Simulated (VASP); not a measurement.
# Si (P1) in VASP: further runs, part 2 of 2

VASP 6.6.1. The steps go on from the part before.

### 5 Single point, LDA (the part above a cut slid along it)

Contents of INCAR:

```
SYSTEM = Si
ALGO = Fast ; EDIFF = 1E-6
ENCUT = 520 ; ISIF = 2
ISMEAR = 0 ; LASPH = .True.
LCHARG = .False. ; LREAL = .False.
LWAVE = .False. ; NBANDS = 26
NELM = 60 ; PREC = Accurate
SIGMA = 0.03
```

Contents of KPOINTS:

```
k-points
0
Gamma
  10 10 3
  0 0 0
```

Contents of POSCAR:

```
Si
1.0
   -3.8016851185      0.0000000000      0.0000000000
   -1.9008425592     -3.2923558898      0.0000000000
   -1.2672283728     -1.0974519633     12.5773876662
Si
8
Direct
    0.1822469962      0.0311606590      0.9065180230
    0.2655803295      0.1978273257      0.4065180230
    0.6405803295      0.6144939923      0.1565180230
    0.5572469962      0.4478273257      0.6565180230
    0.3177530038      0.3021726743      0.0934819770
    0.2344196705      0.1355060077      0.5934819770
    0.6094196705      0.5521726743      0.3434819770
    0.5260863372      0.3855060077      0.8434819770
```

Potentials or basis: VASP PAW LDA potentials, release 64 (Si).

Command:

```
$ cat potpaw_LDA.64/Si/POTCAR > POTCAR
$ mpirun -np 1 vasp_std > vasp.out
```

OUTCAR:

```text
SYSTEM = Si
   EDIFF = 1E-6
   ENCUT = 520
   ISIF = 2
   ISMEAR = 0
   LASPH = .True.
   LREAL = .False.
   NELM = 60
   PREC = Accurate

 ion  position               nearest neighbor table
   1  0.182  0.031  0.907-   8 2.33   8 2.33   8 2.33   5 2.89
   2  0.266  0.198  0.407-   7 2.33   7 2.33   7 2.33   6 2.35
   3  0.641  0.614  0.157-   5 2.33   5 2.33   5 2.33   7 2.35
   4  0.557  0.448  0.657-   6 2.33   6 2.33   6 2.33   8 2.35
   5  0.318  0.302  0.093-   3 2.33   3 2.33   3 2.33   1 2.89
   6  0.234  0.136  0.593-   4 2.33   4 2.33   4 2.33   2 2.35
   7  0.609  0.552  0.343-   2 2.33   2 2.33   2 2.33   3 2.35
   8  0.526  0.386  0.843-   1 2.33   1 2.33   1 2.33   4 2.35

  LATTYP: Found a triclinic cell.
 ALAT       =     3.8016851185
[... 911 lines left out ...]
  in kB      -13.1471632    -12.5145855     -1.0521242    -12.6727066     19.6417789     23.6528199
  external PRESSURE =      -8.9046243 kB  Pullay stress =       0.0000000 kB

 VOLUME and BASIS-vectors are now :
 -----------------------------------------------------------------------------
  energy-cutoff  :      520.00
  volume of cell :      157.42
      direct lattice vectors                 reciprocal lattice vectors
    -3.801685119  0.000000000  0.000000000    -0.263041249  0.151866936 -0.013251294
    -1.900842559 -3.292355890  0.000000000     0.000000000 -0.303733871 -0.026502589
    -1.267228373 -1.097451963 12.577387666     0.000000000  0.000000000  0.079507766

 POSITION                                       TOTAL-FORCE (eV/Angst)
 -----------------------------------------------------------------------------------
     -1.90084     -1.09745     11.40163        -0.520046     -0.494194      0.699937
     -1.90084     -1.09745      5.11293        -0.001729     -0.001436     -0.018364
     -3.80169     -2.19490      1.96859        -0.112771     -0.037514     -0.021934
     -3.80169     -2.19490      8.25728        -0.136068     -0.048737     -0.201285
     -1.90084     -1.09745      1.17576         0.803636      0.491381     -0.641803
     -1.90084     -1.09745      7.46445        -0.015797     -0.003544      0.043271
     -3.80169     -2.19490      4.32011         0.003673      0.084026      0.095863
     -3.80169     -2.19490     10.60880        -0.020897      0.010017      0.044315
 -----------------------------------------------------------------------------------
    total drift:                                0.000017     -0.000033      0.000050

  FREE ENERGIE OF THE ION-ELECTRON SYSTEM (eV)
  ---------------------------------------------------
  free  energy   TOTEN  =       -46.3383344015 eV

  energy  without entropy=      -46.3374265303  energy(sigma->0) =      -46.33788047
```

OSZICAR:

```text
N       E                     dE             d eps       ncg     rms          rms(c)
DAV:   1     0.625326585702E+02    0.62533E+02   -0.12057E+04  7904   0.101E+03
DAV:   2    -0.418748274838E+02   -0.10441E+03   -0.97141E+02  9908   0.149E+02
DAV:   3    -0.472889725638E+02   -0.54141E+01   -0.53061E+01 10472   0.312E+01
DAV:   4    -0.473856888773E+02   -0.96716E-01   -0.96433E-01 10052   0.522E+00
DAV:   5    -0.473879104496E+02   -0.22216E-02   -0.22202E-02 10292   0.740E-01    0.995E+00
RMM:   6    -0.466310770067E+02    0.75683E+00   -0.41864E-01  8168   0.217E+00    0.590E+00
RMM:   7    -0.463401301111E+02    0.29095E+00   -0.71954E-01  8571   0.301E+00    0.560E-01
RMM:   8    -0.463377452100E+02    0.23849E-02   -0.70568E-02  8682   0.128E+00    0.235E-01
RMM:   9    -0.463384988971E+02   -0.75369E-03   -0.19384E-02  9777   0.622E-01    0.221E-01
RMM:  10    -0.463381926729E+02    0.30622E-03   -0.38853E-03  9177   0.325E-01    0.140E-01
RMM:  11    -0.463383252494E+02   -0.13258E-03   -0.11833E-03  9729   0.176E-01    0.639E-02
RMM:  12    -0.463383277083E+02   -0.24589E-05   -0.19366E-04  9410   0.744E-02    0.114E-02
RMM:  13    -0.463383333856E+02   -0.56772E-05   -0.71145E-05  9830   0.426E-02    0.127E-02
RMM:  14    -0.463383348130E+02   -0.14274E-05   -0.10089E-05  9887   0.165E-02    0.175E-02
RMM:  15    -0.463383344015E+02    0.41151E-06   -0.39825E-06  7469   0.943E-03
   1 F= -.46338334E+02 E0= -.46337880E+02  d E =-.907871E-03
```

It took 15 min on 1 thread of Oxide Virtual Turin-like, shared host; peak memory 0.45 GiB.

Results:

```yaml
Free_energy: -46.3383 eV
Pressure: -0.9 GPa
Largest_force: 1.140 eV/Å
Band_gap_on_the_k_mesh: zero (bands 16 and 17 overlap by 0.63 eV)
```

Forces in eV/Å, atoms in the order of the input:
```
Si  -0.520 -0.494  0.700
Si  -0.002 -0.001 -0.018
Si  -0.113 -0.038 -0.022
Si  -0.136 -0.049 -0.201
Si   0.804  0.491 -0.642
Si  -0.016 -0.004  0.043
Si   0.004  0.084  0.096
Si  -0.021  0.010  0.044
```

Caveat: the cell differs from its parent crystal (the part above a cut slid along it); semilocal functionals underestimate gaps, and a narrow one can read as zero; forces of over 1 eV/Å act on the atoms, so gaps and moduli don't describe the material at rest.

### 6 Single point, LDA (the part above a cut slid along it)

Contents of INCAR:

```
SYSTEM = Si
PREC     = Accurate       ! precision mode
ENCUT    = 520            ! plane-wave cutoff, eV
EDIFF    = 1E-7           ! SCF threshold, eV
ISMEAR   = 0              ! smearing method
SIGMA    = 0.03           ! smearing width, eV
LREAL    = .False.        ! projectors in reciprocal space
LASPH    = .True.         ! aspherical terms in the spheres
NELM     = 80             ! most SCF steps
ALGO     = Fast           ! electronic algorithm
ISIF     = 2              ! what is computed and relaxed
LWAVE    = .False.        ! write WAVECAR
LCHARG   = .False.        ! write CHGCAR
GGA      = CA             ! functional
NBANDS   = 26             ! bands
```

Contents of KPOINTS:

```
regular mesh
0
Gamma
  10 10 3
  0 0 0
```

Contents of POSCAR:

```
Si
1.0
   -3.8016851185      0.0000000000      0.0000000000
   -1.9008425592     -3.2923558898      0.0000000000
   -1.1088248262     -0.8230889725     12.5773876662
Si
8
Direct
    0.1822469962      0.1067038276      0.9065180230
    0.2655803295      0.2317038276      0.4065180230
    0.6405803295      0.6275371609      0.1565180230
    0.5572469962      0.5025371609      0.6565180230
    0.3177530038      0.3099628391      0.0934819770
    0.2344196705      0.1849628391      0.5934819770
    0.6094196705      0.5807961724      0.3434819770
    0.5260863372      0.4557961724      0.8434819770
```

Potentials or basis: VASP PAW LDA potentials, release 64 (Si).

Command:

```
$ cat potpaw_LDA.64/Si/POTCAR > POTCAR
$ mpirun -np 1 vasp_std > vasp.out
```

OUTCAR:

```text
SYSTEM = Si
   PREC = Accurate
   ENCUT = 520
   EDIFF = 1E-7
   ISMEAR = 0
   LREAL = .False.
   LASPH = .True.
   NELM = 80
   ISIF = 2
   GGA = CA

 ion  position               nearest neighbor table
   1  0.182  0.107  0.907-   8 2.33   8 2.33   8 2.33   5 2.73
   2  0.266  0.232  0.407-   7 2.33   7 2.33   7 2.33   6 2.35
   3  0.641  0.628  0.157-   5 2.33   5 2.33   5 2.33   7 2.35
   4  0.557  0.503  0.657-   6 2.33   6 2.33   6 2.33   8 2.35
   5  0.318  0.310  0.093-   3 2.33   3 2.33   3 2.33   1 2.73
   6  0.234  0.185  0.593-   4 2.33   4 2.33   4 2.33   2 2.35
   7  0.609  0.581  0.343-   2 2.33   2 2.33   2 2.33   3 2.35
   8  0.526  0.456  0.843-   1 2.33   1 2.33   1 2.33   4 2.35

  LATTYP: Found a triclinic cell.
 ALAT       =     3.8016851185
 B/A-ratio  =     1.0000000000
 C/A-ratio  =     3.3282530120
 COS(alpha) =     0.0125190803
 COS(beta)  =     0.1001526423
 COS(gamma) =     0.5000000000

  Lattice vectors:

[... 193 lines left out ...]
 val. band max:        6.0398383700   @ k =   0.0000   0.0000   0.3333
 cond. band min:       6.0627713305   @ k =   0.0000   0.0000   0.0000
 fundamental gap:      0.0229329605
 Fermi energy:         6.0582184339

 k-point     1 :       0.0000    0.0000    0.0000
  band No.  band energies     occupation
      1      -6.1146      2.00000
      2      -5.3527      2.00000
      3      -5.2873      2.00000
      4      -3.8242      2.00000
      5      -0.9953      2.00000
      6       1.8608      2.00000
[... 685 lines left out ...]
     25      10.6068      0.00000
     26      10.7453      0.00000

 [... further k-points ...]

------------------------ aborting loop because EDIFF is reached ----------------------------------------

  FORCE on cell =-STRESS in cart. coord.  units (eV):
  Direction    XX          YY          ZZ          XY          YZ          ZX
  --------------------------------------------------------------------------------------
  -------------------------------------------------------------------------------------
  Total       -1.2128585     -0.5243260     -0.8222627     -1.1087033      2.3836342      3.1485349
  in kB      -12.3437563     -5.3362802     -8.3685040    -11.2837269     24.2592194     32.0439270
  external PRESSURE =      -8.6828468 kB  Pullay stress =       0.0000000 kB

 VOLUME and BASIS-vectors are now :
 -----------------------------------------------------------------------------
  energy-cutoff  :      520.00
  volume of cell :      157.42
      direct lattice vectors                 reciprocal lattice vectors
    -3.801685119  0.000000000  0.000000000    -0.263041249  0.151866936 -0.013251294
    -1.900842559 -3.292355890  0.000000000     0.000000000 -0.303733871 -0.019876942
    -1.108824826 -0.823088973 12.577387666     0.000000000  0.000000000  0.079507766

 POSITION                                       TOTAL-FORCE (eV/Angst)
 -----------------------------------------------------------------------------------
     -1.90084     -1.09745     11.40163        -0.751708     -0.614631      0.804013
     -1.90084     -1.09745      5.11293         0.005119      0.000066     -0.020653
     -3.80169     -2.19490      1.96859        -0.150836     -0.079693     -0.039917
     -3.80169     -2.19490      8.25728        -0.165360     -0.094553     -0.157997
     -1.90084     -1.09745      1.17576         1.022158      0.694990     -0.761098
     -1.90084     -1.09745      7.46445         0.003202      0.002794      0.035513
     -3.80169     -2.19490      4.32011         0.051568      0.075844      0.086717
     -3.80169     -2.19490     10.60880        -0.014144      0.015184      0.053422
 -----------------------------------------------------------------------------------
    total drift:                                0.000029      0.000042      0.000027

  FREE ENERGIE OF THE ION-ELECTRON SYSTEM (eV)
  ---------------------------------------------------
  free  energy   TOTEN  =       -46.6594769430 eV

  energy  without entropy=      -46.6593098898  energy(sigma->0) =      -46.65939342
```

OSZICAR:

```text
N       E                     dE             d eps       ncg     rms          rms(c)
DAV:   1     0.633630350585E+02    0.63363E+02   -0.12090E+04  7904   0.102E+03
DAV:   2    -0.421683472394E+02   -0.10553E+03   -0.98183E+02  9924   0.149E+02
DAV:   3    -0.476267606560E+02   -0.54584E+01   -0.53616E+01 10414   0.313E+01
DAV:   4    -0.477246901115E+02   -0.97929E-01   -0.97615E-01 10044   0.524E+00
DAV:   5    -0.477268549417E+02   -0.21648E-02   -0.21629E-02 10346   0.736E-01    0.100E+01
RMM:   6    -0.469657565902E+02    0.76110E+00   -0.39905E-01  8089   0.215E+00    0.595E+00
RMM:   7    -0.466588744501E+02    0.30688E+00   -0.76432E-01  8620   0.310E+00    0.489E-01
RMM:   8    -0.466580193132E+02    0.85514E-03   -0.72213E-02  8885   0.129E+00    0.222E-01
RMM:   9    -0.466594413036E+02   -0.14220E-02   -0.16932E-02  9825   0.602E-01    0.208E-01
RMM:  10    -0.466594497064E+02   -0.84028E-05   -0.32546E-03  9092   0.285E-01    0.100E-01
RMM:  11    -0.466594565932E+02   -0.68869E-05   -0.83316E-04  9954   0.150E-01    0.304E-02
RMM:  12    -0.466594724342E+02   -0.15841E-04   -0.19683E-04 10223   0.709E-02    0.159E-02
RMM:  13    -0.466594758077E+02   -0.33734E-05   -0.38156E-05  9739   0.316E-02    0.150E-02
RMM:  14    -0.466594766927E+02   -0.88506E-06   -0.10624E-05 10193   0.161E-02    0.968E-03
RMM:  15    -0.466594768531E+02   -0.16035E-06   -0.25017E-06  9590   0.768E-03    0.639E-03
RMM:  16    -0.466594769430E+02   -0.89928E-07   -0.67481E-07  8226   0.432E-03
   1 F= -.46659477E+02 E0= -.46659393E+02  d E =-.167053E-03
```

stdout:

```text
POSCAR found type information on POSCAR Si
 POSCAR found :  1 types and       8 ions
 scaLAPACK will be used
 LDA part: xc-table for (Slater(with rela. corr.)+CA(PZ))
 , standard interpolation
 POSCAR, INCAR and KPOINTS ok, starting setup
 FFT: planning ... GRIDC
 FFT: planning ... GRID_SOFT
 FFT: planning ... GRID
 WAVECAR not read
 entering main loop
```

Wall time 14 min (1 thread of Oxide Virtual Turin-like, shared host); peak memory 0.45 GiB.

What came out:

| Quantity | Value |
| --- | --- |
| Free energy | -46.6595 eV |
| Pressure | -0.9 GPa |
| Largest force | 1.452 eV/Å |
| Band gap on the k mesh | zero (bands 16 and 17 overlap by 0.37 eV) |

Forces on the atoms (eV/Å):
```
Si  -0.752 -0.615  0.804
Si   0.005  0.000 -0.021
Si  -0.151 -0.080 -0.040
Si  -0.165 -0.095 -0.158
Si   1.022  0.695 -0.761
Si   0.003  0.003  0.036
Si   0.052  0.076  0.087
Si  -0.014  0.015  0.053
```

Levels at points of the mesh, in eV from the Fermi level:
| k point | band 12 | band 13 | band 14 | band 15 | band 16 | band 17 | band 18 | band 19 | band 20 | band 21 |
| --- | --- | --- | --- | --- | --- | --- | --- | --- | --- | --- |
| (0.00, 0.00, 0.00) | -0.60 | -0.46 | -0.18 | 0.00 | 0.16 | 1.36 | 1.62 | 2.04 | 2.27 | 2.43 |
| (0.50, 0.00, 0.00) | -2.70 | -2.45 | -1.97 | -1.76 | -1.42 | 0.15 | 0.62 | 0.99 | 1.53 | 1.93 |
| (0.00, 0.50, 0.00) | -2.65 | -2.49 | -2.05 | -1.70 | -1.28 | 0.15 | 0.60 | 0.92 | 1.45 | 1.99 |
| (0.50, 0.50, 0.00) | -2.52 | -2.34 | -2.29 | -1.45 | -1.29 | 0.04 | 0.48 | 0.99 | 1.30 | 2.14 |

Caveat: the cell differs from its parent crystal (the part above a cut slid along it); semilocal functionals underestimate gaps, and a narrow one can read as zero; forces of over 1 eV/Å act on the atoms, so gaps and moduli don't describe the material at rest.

### 7 The runs side by side

```tsv
cell	gap on the mesh (eV)	pressure (GPa)	largest force (eV/Å)
a = 3.802, b = 3.802, c = 12.605 Å, angles 86.4, 87.1, 60.0°, 8 atoms	0.15	-0.5	1.09
a = 3.802, b = 3.802, c = 12.700 Å, angles 82.1, 85.0, 60.0°, 8 atoms	none	-0.9	0.89
a = 3.802, b = 3.802, c = 12.629 Å, angles 85.0, 86.4, 60.0°, 8 atoms	none	-0.8	1.40
a = 3.802, b = 3.802, c = 12.689 Å, angles 82.8, 84.3, 60.0°, 8 atoms	none	-0.9	1.14
a = 3.802, b = 3.802, c = 12.653 Å, angles 84.3, 85.0, 60.0°, 8 atoms	none	-0.9	1.45
```

Alike in all rows: task single point; level LDA; potentials or basis VASP PAW LDA potentials, release 64 (Si); no spin polarisation; k mesh 10 × 10 × 3; cutoff (eV) 520; smearing gaussian 0.03 eV.

Caveats: semilocal functionals underestimate gaps, and a narrow one can read as zero; forces of over 1 eV/Å act on the atoms, so gaps and moduli don't describe the material at rest (at least some runs).

Total energies depend on the potentials used, so only differences within one code and one set of settings carry meaning.

The gap in the log of VASP goes by the Fermi energy; the results here count the filled bands.